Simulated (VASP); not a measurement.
# CdS in VASP: further runs

The runs below take CdS through single point, with PBEsol.

All numbers are computed with VASP 6.6.1; they aren't measurements. Logs are shortened: lines on timing, memory, paths and dates and some standing lists are left out, and cuts for length are marked.

**1. The cell of the first run**

It takes space group Pmmn (No. 59, orthorhombic). Conventional cell: a = 3.898 Å, b = 5.511 Å, c = 3.898 Å, α = 90.00°, β = 90.00°, γ = 90.00°. Within 3.6 Å of Cd (site symmetry mm2) lie 6 S at 2.75 to 2.76 Å. S (site symmetry mm2) has 6 Cd at 2.75 to 2.76 Å within 3.6 Å.

**2. Single point, PBEsol**

File INCAR:

```
  PREC = Accurate
  ENCUT = 500
  EDIFF = 1E-6
  ISMEAR = 0
  SIGMA = 0.1
  LREAL = False
  LASPH = True
  NELM = 120
  ALGO = Normal
  ISIF = 2
  LWAVE = False
  LCHARG = True
  GGA = PS
  LELF = True
  LVHAR = True
  NBANDS = 26
  GGA_COMPAT = False
```

File KPOINTS:

```
Automatic mesh
0
Gamma
  6 4 6
```

File POSCAR:

```
CdS
1.0
    3.8984360000      0.0000000000      0.0000000000
    0.0000000000      5.5114920000      0.0000000000
    0.0000000000      0.0000000000      3.8981040000
Cd S
2 2
Direct
    0.5000000000      0.5000000000      0.2430260000
    0.0000000000      0.0000000000      0.7569740000
    0.5000000000      0.0000000000      0.2551630000
    0.0000000000      0.5000000000      0.7448370000
```

Potentials or basis: VASP PAW PBE potentials, release 64 (Cd, S).

The run is started by

```
$ cat potpaw_PBE.64/Cd/POTCAR potpaw_PBE.64/S/POTCAR > POTCAR
$ mpirun -np 1 vasp_std > vasp.out
```

OUTCAR:

```text
PREC = Accurate
   ENCUT = 500
   EDIFF = 1E-6
   ISMEAR = 0
   LREAL = False
   LASPH = True
   NELM = 120
   ISIF = 2
   GGA = PS

 ion  position               nearest neighbor table
   1  0.500  0.500  0.243-   4 2.75   4 2.75   3 2.76   3 2.76   4 2.76   4 2.76
   2  0.000  0.000  0.757-   3 2.75   3 2.75   4 2.76   4 2.76   3 2.76   3 2.76
   3  0.500  0.000  0.255-   2 2.75   2 2.75   1 2.76   1 2.76   2 2.76   2 2.76
   4  0.000  0.500  0.745-   1 2.75   1 2.75   2 2.76   2 2.76   1 2.76   1 2.76

  LATTYP: Found a simple orthorhombic cell.
 ALAT       =     3.8981040000
 B/A-ratio  =     1.0000851696
 C/A-ratio  =     1.4138904452

  Lattice vectors:

 A1 = (   0.0000000000,   0.0000000000,   3.8981040000)
 A2 = (   3.8984360000,   0.0000000000,   0.0000000000)
 A3 = (   0.0000000000,   5.5114920000,   0.0000000000)

Analysis of symmetry for initial positions (statically):
=====================================================================
 Subroutine PRICEL returns:
 Original cell was already a primitive cell.

 Routine SETGRP: Setting up the symmetry group for a
 simple orthorhombic supercell.

 Subroutine GETGRP returns: Found  8 space group operations
 (whereof  4 operations were pure point group operations)
 out of a pool of  8 trial point group operations.

The static configuration has the point symmetry C_2v.
 The point group associated with its full space group is D_2h.

Analysis of symmetry for dynamics (positions and initial velocities):
=====================================================================
 Subroutine PRICEL returns:
 Original cell was already a primitive cell.

 Routine SETGRP: Setting up the symmetry group for a
 simple orthorhombic supercell.

 Subroutine GETGRP returns: Found  8 space group operations
 (whereof  4 operations were pure point group operations)
 out of a pool of  8 trial point group operations.

The dynamic configuration has the point symmetry C_2v.
 The point group associated with its full space group is D_2h.

 Subroutine INISYM returns: Found  8 space group operations
 (whereof  4 operations are pure point group operations),
 and found     1 'primitive' translations

----------------------------------------------------------------------------------------

                                     Primitive cell

  volume of cell :      83.7554

  direct lattice vectors                    reciprocal lattice vectors
     3.898436000  0.000000000  0.000000000     0.256513125  0.000000000  0.000000000
     0.000000000  5.511492000  0.000000000     0.000000000  0.181439073  0.000000000
     0.000000000  0.000000000  3.898104000     0.000000000  0.000000000  0.256534972

  length of vectors
     3.898436000  5.511492000  3.898104000     0.256513125  0.181439073  0.256534972

  position of ions in fractional coordinates (direct lattice)
     0.500000000  0.500000000  0.243026000
     0.000000000  0.000000000  0.756974000
     0.500000000  0.000000000  0.255163000
     0.000000000  0.500000000  0.744837000

  ion indices of the primitive-cell ions
   primitive index   ion index
                 1           1
                 2           2
                 3           3
                 4           4

----------------------------------------------------------------------------------------

 KPOINTS: Automatic mesh

Automatic generation of k-mesh.
 Grid dimensions read from file:
 generate k-points for:    6    4    6

 Generating k-lattice:

  Cartesian coordinates                     Fractional coordinates (reciprocal lattice)
     0.042752187  0.000000000  0.000000000     0.166666667  0.000000000  0.000000000
     0.000000000  0.045359768  0.000000000     0.000000000  0.250000000  0.000000000
     0.000000000  0.000000000  0.042755829     0.000000000  0.000000000  0.166666667

  Length of vectors
     0.042752187  0.045359768  0.042755829

  Shift w.r.t. Gamma in fractional coordinates (k-lattice)
     0.000000000  0.000000000  0.000000000

 Subroutine IBZKPT returns following result:
 ===========================================

 Found     48 irreducible k-points:

 Following reciprocal coordinates:
            Coordinates               Weight
  0.000000  0.000000  0.000000      1.000000
  0.166667  0.000000  0.000000      2.000000
  0.333333  0.000000  0.000000      2.000000
  0.500000  0.000000  0.000000      1.000000
  0.000000  0.250000  0.000000      2.000000
  0.166667  0.250000  0.000000      4.000000
[... 16 lines left out ...]
  0.333333  0.500000  0.166667      4.000000
  0.500000  0.500000  0.166667      2.000000
 [... further k-points ...]
   k-points           NKPTS =     48   k-points in BZ     NKDIM =     48   number of bands    NBANDS=     26
   number of dos      NEDOS =    301   number of ions     NIONS =      4
   total plane-waves  NPLWV =  31360
   dimension x,y,z NGX =    28 NGY =   40 NGZ =   28
   dimension x,y,z NGXF=    56 NGYF=   80 NGZF=   56
   ions per type =               2   2
   NGX,Y,Z   is equivalent  to a cutoff of  11.94, 12.07, 11.94 a.u.
   NGXF,Y,Z  is equivalent  to a cutoff of  23.88, 24.13, 23.88 a.u.
 SYSTEM =  unknown system
   PREC   = accura    normal or accurate (medium, high low for compatibility)
   ISTART =      0    job   : 0-new  1-cont  2-samecut
   ICHARG =      2    charge: 1-file 2-atom 10-const
   ISPIN  =      1    spin polarized calculation?
   LNONCOLLINEAR =      F non collinear calculations
   LSORBIT =      F    spin-orbit coupling
   LASPH  =      T    aspherical Exc in radial PAW
   ENCUT  =  500.0 eV  36.75 Ry    6.06 a.u.   7.11 10.05  7.11*2*pi/ulx,y,z
   NELM   =    120;   NELMIN=  2; NELMDL= -5     # of ELM steps
   EDIFF  = 0.1E-05   stopping-criterion for ELM
   LREAL  =      F    real-space projection
   EDIFFG = 0.1E-04   stopping-criterion for IOM
   NSW    =      0    number of steps for IOM
   IBRION =     -1    ionic relax: 0-MD 1-quasi-New 2-CG
   NFREE  =      0    steps in history (QN), initial steepest desc. (CG)
   ISIF   =      2    stress and relaxation
   ISYM   =      2    0-nonsym 1-usesym 2-fastsym
   POTIM  = 0.5000    time-step for ionic-motion
   TEBEG  =    0.0;   TEEND  =   0.0 temperature during run
   PSTRESS=    0.0 pullay stress
   NELECT =      36.0000    total number of electrons
   NUPDOWN=      -1.0000    fix difference up-down
   EMIN   =  10.00;   EMAX   =-10.00  energy-range for DOS
   EFERMI =   0.00;   METHOD = LEGACY
   ISMEAR =     0;   SIGMA  =   0.10  broadening in eV -4-tet -1-fermi 0-gaus
   EFERMI_NEDOS =   21; number of points for ismear=-14 and -15
   IALGO  =     38    algorithm
   IMIX   =      4    mixing-type and parameters
     AMIX     =   0.40;   BMIX     =  1.00
     AMIX_MAG =   1.60;   BMIX_MAG =  1.00
  volume/ion in A,a.u.               =      20.94       141.30
  Fermi-wavevector in a.u.,A,eV,Ry     =   1.235486  2.334731 20.768298  1.526427
  Thomas-Fermi vector in A             =   2.370134
   LORBIT       =      0    0 simple, 1 ext, 2 COOP (PROOUT), +10 PAW based schemes
   GGA     = PS    functional components
   LHFCALC =     F    Hartree Fock is set to
   AEXX    =    0.0000 exact exchange contribution
   IVDW    =     0    specifies the selected vdW correction
   LEPSILON=     F    determine dielectric tensor
   LRPA    =     F    only Hartree local field effects (RPA)
 non-spin polarized calculation
 Gauss-broadening in eV      SIGMA  =   0.10
  energy-cutoff  :      500.00
  volume of cell :       83.76
 maximum number of plane-waves:      2156
   NGX = 15   NGY = 21   NGZ = 15

 number of electron      36.0000005 magnetization

 Free energy of the ion-electron system (eV)
  ---------------------------------------------------
  ext. energy  EPLUGINS =         0.00000000
  ---------------------------------------------------
  free energy    TOTEN  =       -13.22619238 eV

  energy without entropy =      -13.22350941  energy(sigma->0) =      -13.22485089

 E-fermi :   2.6788     XC(G=0): -10.4926

 val. band max:        2.5822403471   @ k =   0.5000   0.5000   0.0000
 cond. band min:       2.7189617363   @ k =   0.5000   0.0000   0.5000
 fundamental gap:      0.1367213892
 Fermi energy:         2.6787854838

 k-point     1 :       0.0000    0.0000    0.0000
  band No.  band energies     occupation
      1     -10.0788      2.00000
      2      -9.1948      2.00000
      3      -5.1128      2.00000
      4      -4.9626      2.00000
      5      -4.9624      2.00000
      6      -4.9611      2.00000
[... 18 lines left out ...]
     25      12.2015      0.00000
     26      13.5573      0.00000

 k-point     2 :       0.1667    0.0000    0.0000
  band No.  band energies     occupation
      1      -9.9261      2.00000
      2      -9.1286      2.00000
      3      -5.0857      2.00000
      4      -5.0268      2.00000
      5      -5.0021      2.00000
      6      -4.9760      2.00000
[... 18 lines left out ...]
     25      11.5615      0.00000
     26      11.9273      0.00000

 k-point     3 :       0.3333    0.0000    0.0000
  band No.  band energies     occupation
      1      -9.5395      2.00000
      2      -9.0322      2.00000
      3      -5.1463      2.00000
      4      -5.1175      2.00000
      5      -5.0894      2.00000
      6      -5.0732      2.00000
[... 18 lines left out ...]
     25      10.3435      0.00000
     26      10.5227      0.00000

 k-point     4 :       0.5000    0.0000    0.0000
  band No.  band energies     occupation
      1      -9.1513      2.00000
      2      -9.1513      2.00000
      3      -5.1951      2.00000
      4      -5.1951      2.00000
      5      -5.1414      2.00000
      6      -5.1414      2.00000
[... 18 lines left out ...]
     25       9.7372      0.00000
     26       9.7372      0.00000
[... 496 lines left out ...]
      1      -9.3192      2.00000
      2      -9.3192      2.00000
      3      -5.1602      2.00000
      4      -5.1602      2.00000
      5      -5.1082      2.00000
      6      -5.1082      2.00000
[... 18 lines left out ...]
     25       9.9094      0.00000
     26       9.9094      0.00000

 k-point    23 :       0.3333    0.5000    0.1667
  band No.  band energies     occupation
      1      -9.1103      2.00000
      2      -9.1103      2.00000
      3      -5.2096      2.00000
      4      -5.2096      2.00000
      5      -5.1669      2.00000
      6      -5.1669      2.00000
[... 18 lines left out ...]
     25      10.0511      0.00000
     26      10.0511      0.00000

 k-point    24 :       0.5000    0.5000    0.1667
  band No.  band energies     occupation
      1      -8.9964      2.00000
      2      -8.9964      2.00000
      3      -5.2136      2.00000
      4      -5.2136      2.00000
      5      -5.1275      2.00000
      6      -5.1275      2.00000
[... 18 lines left out ...]
     25      10.3862      0.00000
     26      10.3862      0.00000

 [... further k-points ...]
[... 5 lines left out ...]
  --------------------------------------------------------------------------------------
  -------------------------------------------------------------------------------------
  Total       -2.1692707     -2.2106378     -2.1730587      0.0000000      0.0000000      0.0000000
  in kB      -41.4964858    -42.2878074    -41.5689482      0.0000000      0.0000000      0.0000000
  external PRESSURE =     -41.7844138 kB  Pullay stress =       0.0000000 kB

 VOLUME and BASIS-vectors are now :
 -----------------------------------------------------------------------------
  energy-cutoff  :      500.00
  volume of cell :       83.76
      direct lattice vectors                 reciprocal lattice vectors
     3.898436000  0.000000000  0.000000000     0.256513125  0.000000000  0.000000000
     0.000000000  5.511492000  0.000000000     0.000000000  0.181439073  0.000000000
     0.000000000  0.000000000  3.898104000     0.000000000  0.000000000  0.256534972

 POSITION                                       TOTAL-FORCE (eV/Angst)
 -----------------------------------------------------------------------------------
      1.94922      2.75575      0.94734         0.000000      0.000000      0.019537
      0.00000      0.00000      2.95076         0.000000      0.000000     -0.019537
      1.94922      0.00000      0.99465         0.000000      0.000000     -0.028540
      0.00000      2.75575      2.90345         0.000000      0.000000      0.028540
 -----------------------------------------------------------------------------------
    total drift:                                0.000000      0.000000      0.000000

  FREE ENERGIE OF THE ION-ELECTRON SYSTEM (eV)
  ---------------------------------------------------
  free  energy   TOTEN  =       -13.2261923794 eV

  energy  without entropy=      -13.2235094068  energy(sigma->0) =      -13.22485089
```

Run time: 2 min. Hardware: 1 thread of Intel Xeon 8259CL, shared host; peak memory 0.23 GiB.

Results:

```yaml
Free_energy: -13.2262 eV
Pressure: -4.2 GPa
Largest_force: 0.029 eV/Å
Band_gap_on_the_k_mesh: 0.14 eV
```

Forces on the atoms (eV/Å):
```
Cd   0.000  0.000  0.020
Cd   0.000  0.000 -0.020
S    0.000  0.000 -0.029
S    0.000  0.000  0.029
```

Stress tensor (GPa, compression positive):
```
-4.15  0.00  0.00
 0.00 -4.23  0.00
 0.00  0.00 -4.16
```

Caveat: the cell stands under tension; semilocal functionals underestimate gaps, and a narrow one can read as zero; the PAW data sets were made with another functional, which shifts forces and pressure a little.

**3. Single point, PBEsol**

This run uses another cell than the first one, of 19.65 Å³/atom.

File INCAR:

```
SYSTEM = CdS
PREC = Accurate ; ENCUT = 500
EDIFF = 1E-6 ; ISMEAR = 0
SIGMA = 0.01 ; LREAL = .False.
LASPH = .True. ; NELM = 120
ALGO = Normal ; ISIF = 2
LWAVE = .False. ; LCHARG = .False.
GGA = PS ; NBANDS = 26
GGA_COMPAT = .False.
```

File KPOINTS:

```
regular mesh
0
Gamma
  10 8 10
  0 0 0
```

File POSCAR:

```
CdS
1.0
    3.8165062032      0.0000000000      0.0000000000
    0.0000000000      5.3969960619      0.0000000000
    0.0000000000      0.0000000000      3.8162565877
Cd S
2 2
Direct
    0.5000000000      0.5000000000      0.2499408274
    0.0000000000      0.0000000000      0.7500591726
    0.5000000000      0.0000000000      0.2500211892
    0.0000000000      0.5000000000      0.7499788108
```

Potentials or basis: VASP PAW PBE potentials, release 64 (Cd, S).

The run is started by

```
$ cat potpaw_PBE.64/Cd/POTCAR potpaw_PBE.64/S/POTCAR > POTCAR
$ mpirun -np 1 vasp_std > vasp.out
```

It took 7.7 min on 1 thread of Intel Xeon 8259CL, shared host; peak memory 0.39 GiB.

It converged, with:

- Free energy: -13.2940 eV
- Pressure: 0.5 GPa
- Band gap on the k mesh: 0.12 eV

Levels at points of the mesh, in eV from the valence-band top:
```tsv
k point	band 14	band 15	band 16	band 17	band 18	band 19	band 20	band 21	band 22	band 23
(0.00, 0.00, 0.00)	-2.35	-2.35	-0.85	-0.85	-0.85	0.12	0.97	5.84	9.16	9.16
(0.50, 0.00, 0.00)	-4.11	-2.52	-2.52	-0.16	-0.16	4.33	4.33	5.59	5.59	6.71
(0.00, 0.50, 0.00)	-2.81	-1.55	-1.55	-1.55	-1.55	3.08	3.08	6.61	6.61	6.79
(0.50, 0.50, 0.00)	-5.11	0.00	0.00	0.00	0.00	3.31	3.31	5.76	5.76	5.76
(0.00, 0.00, 0.50)	-4.11	-2.52	-2.52	-0.16	-0.16	4.33	4.33	5.59	5.59	6.71
(0.50, 0.00, 0.50)	-4.61	-2.35	-2.35	-2.35	-2.35	0.12	0.12	5.84	5.84	10.00
(0.00, 0.50, 0.50)	-5.11	0.00	0.00	0.00	0.00	3.31	3.31	5.76	5.76	5.76
(0.50, 0.50, 0.50)	-3.48	-3.48	-3.48	-3.08	-3.08	3.49	3.49	6.69	6.69	7.60
```

Caveat: semilocal functionals underestimate gaps, and a narrow one can read as zero; the PAW data sets were made with another functional, which shifts forces and pressure a little.
